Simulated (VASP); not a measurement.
# TbSbO4 (Cmmm) in VASP: a series of runs, part 2 of 2

VASP 6.6.1. Earlier steps stand in the parts before.

### Step 3. Single point, PBE

This run uses another cell than the first one, of 15.13 Å³/atom.

INCAR reads:

```
SYSTEM = TbSbO4
  PREC = Accurate
  ENCUT = 600
  EDIFF = 1E-6
  ISMEAR = 0
  SIGMA = 0.1
  LREAL = .False.
  LASPH = .True.
  NELM = 200
  ALGO = Normal
  ISIF = 2
  LWAVE = .False.
  LCHARG = .False.
  GGA = PE
  NBANDS = 28
  GGA_COMPAT = .False.
  LMAXMIX = 6
```

KPOINTS reads:

```
regular mesh
0
Gamma
  4 4 4
  0 0 0
```

POSCAR reads:

```
TbSbO4
1.0
    2.6668092700     -4.2116600400      0.0000000000
    2.6668092700      4.2116600400      0.0000000000
    0.0000000000      0.0000000000      4.0403319900
Tb Sb O
1 1 4
Direct
    0.0000000000      0.0000000000      0.0000000000
    0.5000000000      0.5000000000      0.5000000000
    0.3424525300      0.6575474700      0.0000000000
    0.6575474700      0.3424525300      0.0000000000
    0.5000000000      0.0000000000      0.5000000000
    0.0000000000      0.5000000000      0.5000000000
```

Potentials or basis: VASP PAW PBE potentials, release 64 (Tb_3, Sb, O), 4f in core.

On the command line:

```console
> cat potpaw_PBE.64/Tb_3/POTCAR potpaw_PBE.64/Sb/POTCAR potpaw_PBE.64/O/POTCAR > POTCAR
> mpirun -np 1 vasp_std > vasp.out
```

OUTCAR:

```text
SYSTEM = TbSbO4
   PREC = Accurate
   ENCUT = 600
   EDIFF = 1E-6
   ISMEAR = 0
   LREAL = .False.
   LASPH = .True.
   NELM = 200
   ISIF = 2
   GGA = PE

 ion  position               nearest neighbor table
   1  0.000  0.000  0.000-   3 2.88   4 2.88   2 3.35   2 3.35   2 3.35   2 3.35
   2  0.500  0.500  0.500-   3 2.42   4 2.42   3 2.42   4 2.42   5 2.49   6 2.49   5 2.49   6 2.49
                             1 3.35   1 3.35   1 3.35   1 3.35
   3  0.342  0.658  0.000-   2 2.42   2 2.42   1 2.88
   4  0.658  0.342  0.000-   2 2.42   2 2.42   1 2.88
   5  0.500  0.000  0.500-   2 2.49   2 2.49
   6  0.000  0.500  0.500-   2 2.49   2 2.49

  LATTYP: Found a base centered orthorhombic cell.
 ALAT       =     5.3336185400
 B/A-ratio  =     1.5792880606
 C/A-ratio  =     0.7575217387

  Lattice vectors:

 A1 = (   2.6668092700,  -4.2116600400,   0.0000000000)
 A2 = (   2.6668092700,   4.2116600400,   0.0000000000)
 A3 = (   0.0000000000,   0.0000000000,   4.0403319900)

Analysis of symmetry for initial positions (statically):
=====================================================================
 Subroutine PRICEL returns:
 Original cell was already a primitive cell.

 Routine SETGRP: Setting up the symmetry group for a
 base centered orthorhombic supercell.

 Subroutine GETGRP returns: Found  8 space group operations
 (whereof  8 operations were pure point group operations)
 out of a pool of  8 trial point group operations.

The static configuration has the point symmetry D_2h.

Analysis of symmetry for dynamics (positions and initial velocities):
=====================================================================
 Subroutine PRICEL returns:
 Original cell was already a primitive cell.

 Routine SETGRP: Setting up the symmetry group for a
 base centered orthorhombic supercell.

 Subroutine GETGRP returns: Found  8 space group operations
 (whereof  8 operations were pure point group operations)
[... 127 lines left out ...]
  volume/ion in A,a.u.               =      15.13       102.08
  Fermi-wavevector in a.u.,A,eV,Ry     =   1.224725  2.314395 20.408078  1.499951
  Thomas-Fermi vector in A             =   2.359789
   LORBIT       =      0    0 simple, 1 ext, 2 COOP (PROOUT), +10 PAW based schemes
   GGA     = PE    functional components
   LHFCALC =     F    Hartree Fock is set to
   AEXX    =    0.0000 exact exchange contribution
   IVDW    =     0    specifies the selected vdW correction
   LEPSILON=     F    determine dielectric tensor
   LRPA    =     F    only Hartree local field effects (RPA)
 non-spin polarized calculation
 Gauss-broadening in eV      SIGMA  =   0.10
  energy-cutoff  :      600.00
  volume of cell :       90.76
 maximum number of plane-waves:      3074
   NGX = 19   NGY = 19   NGZ = 17

 number of electron      38.0000001 magnetization

 Free energy of the ion-electron system (eV)
  ---------------------------------------------------
  ext. energy  EPLUGINS =         0.00000000
  ---------------------------------------------------
  free energy    TOTEN  =       -31.05827881 eV

  energy without entropy =      -31.01171031  energy(sigma->0) =      -31.03499456

 E-fermi :   3.9746     XC(G=0): -10.4768

 val. band max:        3.9697618338   @ k =   0.0000   0.0000   0.2500
 cond. band min:       3.9750460636   @ k =   0.5000   0.5000   0.5000
 fundamental gap:      0.0052842298
 Fermi energy:         3.9745918296

 k-point     1 :       0.0000    0.0000    0.0000
  band No.  band energies     occupation
      1     -19.9010      2.00000
      2     -19.7552      2.00000
      3     -19.5786      2.00000
      4     -14.0572      2.00000
      5     -12.2999      2.00000
      6     -12.1456      2.00000
[... 640 lines left out ...]
     27       9.1905      0.00000
     28       9.9551      0.00000

------------------------ aborting loop because EDIFF is reached ----------------------------------------

  FORCE on cell =-STRESS in cart. coord.  units (eV):
  Direction    XX          YY          ZZ          XY          YZ          ZX
  --------------------------------------------------------------------------------------
  -------------------------------------------------------------------------------------
  Total       -3.2103189    -25.3261879     -2.2877423     -0.0000000      0.0000000      0.0000000
  in kB      -56.6717273   -447.0829371    -40.3854908     -0.0000000      0.0000000      0.0000000
  external PRESSURE =    -181.3800517 kB  Pullay stress =       0.0000000 kB

 VOLUME and BASIS-vectors are now :
 -----------------------------------------------------------------------------
  energy-cutoff  :      600.00
  volume of cell :       90.76
      direct lattice vectors                 reciprocal lattice vectors
     2.666809270 -4.211660040  0.000000000     0.187489974 -0.118718034  0.000000000
     2.666809270  4.211660040  0.000000000     0.187489974  0.118718034  0.000000000
     0.000000000  0.000000000  4.040331990     0.000000000  0.000000000  0.247504414

 POSITION                                       TOTAL-FORCE (eV/Angst)
 -----------------------------------------------------------------------------------
      0.00000      0.00000      0.00000         0.000000      0.000000      0.000000
      2.66681      0.00000      2.02017        -0.000000      0.000000      0.000000
      2.66681      1.32707      0.00000         0.000000     -1.104940      0.000000
      2.66681     -1.32707      0.00000         0.000000      1.104940      0.000000
      1.33340     -2.10583      2.02017         0.000000     -0.000000      0.000000
      1.33340      2.10583      2.02017         0.000000      0.000000      0.000000
 -----------------------------------------------------------------------------------
    total drift:                                0.000000      0.000000     -0.000000

  FREE ENERGIE OF THE ION-ELECTRON SYSTEM (eV)
  ---------------------------------------------------
  free  energy   TOTEN  =       -31.0582788083 eV

  energy  without entropy=      -31.0117103085  energy(sigma->0) =      -31.03499456
```

It took 72 s on 1 thread of AMD EPYC 7R13 (Zen 3), shared host; peak memory 0.22 GiB.

What came out:

- Free energy: -31.0583 eV
- Pressure: -18.1 GPa
- Largest force: 1.105 eV/Å
- Band gap on the k mesh: zero (bands 19 and 20 overlap by 0.43 eV)

Forces in eV/Å, atoms in the order of the input:
```
Tb   0.000  0.000  0.000
Sb   0.000  0.000  0.000
O    0.000 -1.105  0.000
O    0.000  1.105  0.000
O    0.000  0.000  0.000
O    0.000  0.000  0.000
```

Levels at points of the mesh, in eV from the Fermi level:
```
           k point  band 16  band 17  band 18  band 19  band 20  band 21  band 22  band 23
(0.00, 0.00, 0.00)    -1.21    -1.06    -0.73    -0.32     0.10     0.40     2.08     2.81
(0.50, 0.00, 0.00)    -1.64    -1.60    -0.83    -0.21     0.13     0.30     1.99     2.54
(0.50, 0.50, 0.00)    -1.37    -0.73     0.09     0.19     0.25     0.65     1.73     2.59
(0.00, 0.00, 0.50)    -0.99    -0.36    -0.27    -0.10     0.32     1.28     2.99     3.69
(0.50, 0.00, 0.50)    -1.16    -0.63    -0.43    -0.23     0.08     1.08     2.57     3.18
(0.50, 0.50, 0.50)    -1.35    -0.70    -0.32     0.00     0.17     0.41     2.06     2.56
```

Caveat: the k points lie up to 0.39 Å⁻¹ apart; spin-orbit coupling is left out, which moves the levels of the heavy elements; the 4f electrons are frozen in the core, so they carry no moment and show no levels; the run has no spin polarisation; forces of over 1 eV/Å act on the atoms, so gaps and moduli don't describe the material at rest.

### Step 4. Relaxation of cell and atoms, PBE

This run uses another cell than the first one, of 15.13 Å³/atom.

INCAR reads:

```
PREC = Accurate ; ENCUT = 600
EDIFF = 1E-7 ; ISMEAR = 0
SIGMA = 0.1 ; LREAL = F
LASPH = T ; NELM = 200
ALGO = Normal ; ISIF = 3
LWAVE = F ; LCHARG = F
GGA = PE ; IBRION = 2
NSW = 90 ; EDIFFG = -0.04
GGA_COMPAT = F ; NELMIN = 4
LMAXMIX = 6
```

KPOINTS reads:

```
Automatic mesh
0
Gamma
  4 4 4
```

POSCAR is that of step 3.

On the command line:

```console
> cat potpaw_PBE.64/Tb_3/POTCAR potpaw_PBE.64/Sb/POTCAR potpaw_PBE.64/O/POTCAR > POTCAR
> mpirun -np 1 vasp_std > vasp.out
```

Run time: 8.3 min. Hardware: 1 thread of AMD EPYC 7R13 (Zen 3), shared host; peak memory 0.23 GiB.

Results (log left out):

```yaml
Free_energy: -36.7303 eV
Relaxed_volume: 12.93 Å³/atom
Relaxed_cell: a = 4.244 Å, b = 4.244 Å, c = 4.312 Å, α = 90.00°, β = 90.00°, γ = 92.92°
Space_group_after_relaxing_to_0.1_Å: Cmmm (No. 65)
Energy_gained_by_relaxing: 945.3 meV/atom
Ionic_steps: 13
Pressure_after_relaxing: 0.1 GPa
Band_gap_on_the_k_mesh: zero (bands 19 and 20 overlap by 1.21 eV)
```

Stress tensor (GPa, compression positive):
```
 0.30  0.00  0.00
 0.00  0.34  0.00
 0.00  0.00 -0.24
```

Step by step:
| step | energy change (eV) | largest force (eV/Å) | pressure (GPa) | volume (Å³) |
| --- | --- | --- | --- | --- |
| 1 | 0.0000 | 1.1047 | -18.14 | 90.76 |
| 2 | -4.3402 | 1.3998 | 6.49 | 69.12 |
| 3 | -4.4252 | 1.7887 | 12.86 | 67.18 |
| 4 | -5.0962 | 0.0570 | 22.80 | 69.52 |
| 5 | -5.2302 | 1.1206 | 17.69 | 69.04 |
| 6 | -5.4584 | 0.8549 | -8.19 | 83.04 |
| 7 | -5.6446 | 0.3542 | -0.02 | 76.77 |
| 8 | -5.6679 | 0.0987 | -0.28 | 77.57 |
| 9 | -5.6707 | 0.0477 | -0.41 | 78.00 |
| 10 | -5.6708 | 0.0289 | -0.39 | 77.95 |
| 11 | -5.6713 | 0.0172 | 0.31 | 77.59 |
| 12 | -5.6714 | 0.0077 | 0.16 | 77.67 |
| 13 | -5.6720 | 0.0008 | 0.13 | 77.58 |

Final structure:
```
CELL_PARAMETERS angstrom
2.92391 -3.07677 0.00000
2.92391 3.07677 0.00000
0.00000 0.00000 4.31199
ATOMIC_POSITIONS crystal
Tb 0.00000 0.00000 0.00000
Sb 0.50000 0.50000 0.50000
O 0.33738 0.66262 0.00000
O 0.66262 0.33738 0.00000
O 0.50000 0.00000 0.50000
O 0.00000 0.50000 0.50000
```

Levels at points of the mesh, in eV from the Fermi level:
| k point | band 15 | band 16 | band 17 | band 18 | band 19 | band 20 | band 21 | band 22 | band 23 |
| --- | --- | --- | --- | --- | --- | --- | --- | --- | --- |
| (0.00, 0.00, 0.00) | -2.56 | -2.36 | -2.18 | -1.77 | -1.07 | 0.88 | 2.06 | 3.16 | 3.35 |
| (0.50, 0.00, 0.00) | -2.59 | -1.63 | -1.54 | -1.41 | -0.95 | 1.02 | 3.16 | 3.36 | 4.18 |
| (0.50, 0.50, 0.00) | -2.90 | -1.60 | -0.63 | -0.27 | 0.79 | 2.85 | 3.55 | 3.95 | 4.53 |
| (0.00, 0.00, 0.50) | -2.45 | -2.26 | -1.28 | -0.49 | -0.25 | 0.88 | 3.63 | 4.48 | 5.42 |
| (0.50, 0.00, 0.50) | -2.15 | -1.55 | -1.50 | -1.23 | -0.80 | 1.45 | 3.90 | 4.10 | 4.58 |
| (0.50, 0.50, 0.50) | -2.03 | -1.37 | -1.03 | -0.88 | 0.87 | 1.62 | 2.55 | 3.45 | 4.55 |

Caveat: the k points lie up to 0.37 Å⁻¹ apart in the final cell, too coarse for converged energies and pressures of a metal; spin-orbit coupling is left out, which moves the levels of the heavy elements; the 4f electrons are frozen in the core, so they carry no moment and show no levels; the run has no spin polarisation. Spin polarisation is off, so any magnetic state and its effect on volume and gap are missing.

### Step 5. Single point, PBE

This run uses another cell than the first one, of 13.07 Å³/atom.

INCAR reads:

```
PREC = Accurate ; ENCUT = 600
EDIFF = 1E-6 ; ISMEAR = 0
SIGMA = 0.1 ; LREAL = F
LASPH = T ; NELM = 200
ALGO = Normal ; ISIF = 2
LWAVE = F ; LCHARG = F
GGA = PE ; NBANDS = 28
GGA_COMPAT = F ; LMAXMIX = 6
```

KPOINTS reads:

```
regular mesh
0
Gamma
  10 10 10
```

POSCAR reads:

```
TbSbO4
1.0
    2.9186862317     -3.0642169944      0.0000000000
    2.9186862317      3.0642169944      0.0000000000
    0.0000000000      0.0000000000      4.3830639858
Tb Sb O
1 1 4
Direct
    0.0000000000      0.0000000000      0.0000000000
    0.5000000000      0.5000000000      0.5000000000
    0.3360931089      0.6639068911      0.0000000000
    0.6639068911      0.3360931089      0.0000000000
    0.5000000000      0.0000000000      0.5000000000
    0.0000000000      0.5000000000      0.5000000000
```

On the command line:

```console
> cat potpaw_PBE.64/Tb_3/POTCAR potpaw_PBE.64/Sb/POTCAR potpaw_PBE.64/O/POTCAR > POTCAR
> mpirun -np 1 vasp_std > vasp.out
```

Wall time 7.9 min (1 thread of AMD EPYC 7R13 (Zen 3), shared host); peak memory 0.53 GiB.

The run converged. Its results:

```
Free energy            : -36.7385 eV
Pressure               : -0.4 GPa
Largest force          : 0.244 eV/Å
Band gap on the k mesh : zero (bands 19 and 20 overlap by 1.66 eV)
```

Forces in eV/Å, atoms in the order of the input:
```
Tb   0.000  0.000  0.000
Sb   0.000  0.000  0.000
O    0.000 -0.244  0.000
O    0.000  0.244  0.000
O    0.000  0.000  0.000
O    0.000  0.000  0.000
```

Stress tensor (GPa, compression positive):
```
-0.73  0.00  0.00
 0.00  0.47  0.00
 0.00  0.00 -0.93
```

Levels at points of the mesh, in eV from the Fermi level:
| k point | band 16 | band 17 | band 18 | band 19 | band 20 | band 21 | band 22 | band 23 |
| --- | --- | --- | --- | --- | --- | --- | --- | --- |
| (0.00, 0.00, 0.00) | -2.63 | -2.52 | -2.10 | -1.40 | 0.64 | 1.86 | 2.90 | 3.06 |
| (0.50, 0.00, 0.00) | -1.93 | -1.83 | -1.71 | -1.25 | 0.65 | 2.83 | 3.15 | 3.89 |
| (0.50, 0.50, 0.00) | -1.88 | -0.96 | -0.62 | 0.55 | 2.49 | 3.27 | 3.74 | 4.18 |
| (0.00, 0.00, 0.50) | -2.57 | -1.61 | -0.92 | -0.70 | 0.64 | 3.33 | 4.15 | 4.91 |
| (0.50, 0.00, 0.50) | -1.84 | -1.83 | -1.59 | -1.16 | 1.06 | 3.63 | 3.85 | 4.02 |
| (0.50, 0.50, 0.50) | -1.67 | -1.31 | -1.29 | 0.62 | 1.37 | 2.11 | 3.08 | 4.15 |

Caveat: spin-orbit coupling is left out, which moves the levels of the heavy elements; the 4f electrons are frozen in the core, so they carry no moment and show no levels; the run has no spin polarisation. With open d or f shells a metallic result of PBE can be an artefact of self-interaction; +U or a hybrid may open a gap.

### Step 6. Summary

| task | cell | k mesh | gap on the mesh (eV) | pressure (GPa) | largest force (eV/Å) |
| --- | --- | --- | --- | --- | --- |
| single point | a = 4.258, b = 4.258, c = 4.308 Å, angles 90.0, 90.0, 92.5°, 6 atoms, atomic positions A | 4 × 4 × 4 | none | -0.4 | 0.26 |
| single point | a = 4.985, b = 4.985, c = 4.040 Å, angles 90.0, 90.0, 115.3°, 6 atoms, atomic positions B | 4 × 4 × 4 | none | -18.1 | 1.10 |
| relaxation of cell and atoms | relaxed from a = 4.985, b = 4.985, c = 4.040 Å, angles 90.0, 90.0, 115.3°, 6 atoms, atomic positions B | 4 × 4 × 4 | none | 0.1 | - |
| single point | a = 4.232, b = 4.232, c = 4.383 Å, angles 90.0, 90.0, 92.8°, 6 atoms, atomic positions C | 10 × 10 × 10 | none | -0.4 | 0.24 |

Alike in all rows: level PBE; potentials or basis VASP PAW PBE potentials, release 64 (Tb_3, Sb, O), 4f in core; no spin polarisation; cutoff (eV) 600; smearing gaussian 0.1 eV.

Caveats: some runs use coarse meshes; spin-orbit coupling is left out, which moves the levels of the heavy elements; the 4f electrons are frozen in the core, so they carry no moment and show no levels; the run has no spin polarisation; forces of over 1 eV/Å act on the atoms, so gaps and moduli don't describe the material at rest (at least some runs).

Absolute energies hang on the potentials; compare differences alone.

The gap in the log of VASP goes by the Fermi energy; the results here count the filled bands.